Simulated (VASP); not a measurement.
TiB2: relaxation of cell and atoms with LDA

TiB2:

```
Ti B
1.0
     2.99601    0.00000    0.00000
    -1.49801    2.59462    0.00000
     0.00000    0.00000    3.15393
Ti B
1 2
Direct
  0.00000 0.00000 0.00000
  0.33333 0.66667 0.50000
  0.66667 0.33333 0.50000
```

```json
{
  "Program": "VASP 6.6.1",
  "Task": "relaxation of cell and atoms",
  "Functional": "LDA",
  "Potentials or basis": "VASP PAW LDA potentials, release 64 (Ti_sv, B)",
  "Cutoff": "500 eV",
  "k mesh": "9 × 9 × 7",
  "Occupations": "gaussian, width 0.05 eV",
  "Spin": "no spin polarisation",
  "Dipole correction": "no",
  "Further INCAR settings": "ALGO = Normal; EDIFF = 1e-07; IBRION = 2; EDIFFG = -0.01; NSW = 80; ISIF = 3"
}
```

* Relaxed volume: 8.19 Å³/atom
* Relaxed cell: a = 2.998 Å, b = 2.998 Å, c = 3.156 Å, α = 90.00°, β = 90.00°, γ = 120.00°
* Space group after relaxing (to 0.1 Å): P6/mmm (No. 191)
* Energy gained by relaxing: 0.0 meV/atom
* Ionic steps: 3
* Pressure after relaxing: 0.0 GPa
* Band gap on the k mesh: zero (bands 9 and 10 overlap by 0.57 eV)

Stress tensor (GPa, compression positive):
```
-0.05  0.00  0.00
 0.00 -0.05  0.00
 0.00  0.00  0.06
```

Final structure:
```xyz
3
Lattice="2.9980 0.0000 0.0000 -1.4990 2.5964 0.0000 0.0000 0.0000 3.1560" Properties=species:S:1:pos:R:3 pbc="T T T"
Ti    0.0000    0.0000    0.0000
B     0.0000    1.7309    1.5780
B     1.4990    0.8655    1.5780
```

Levels at points of the mesh, in eV from the Fermi level:
```csv
k point,band 5,band 6,band 7,band 8,band 9,band 10,band 11,band 12,band 13
"(0.00, 0.00, 0.00)",-13.54,-2.79,-2.79,-2.22,-2.15,1.99,1.99,3.90,3.90
```

Run time: 23 s on 1 thread of Intel Xeon 8481C (shared host), peak memory 0.14 GiB.
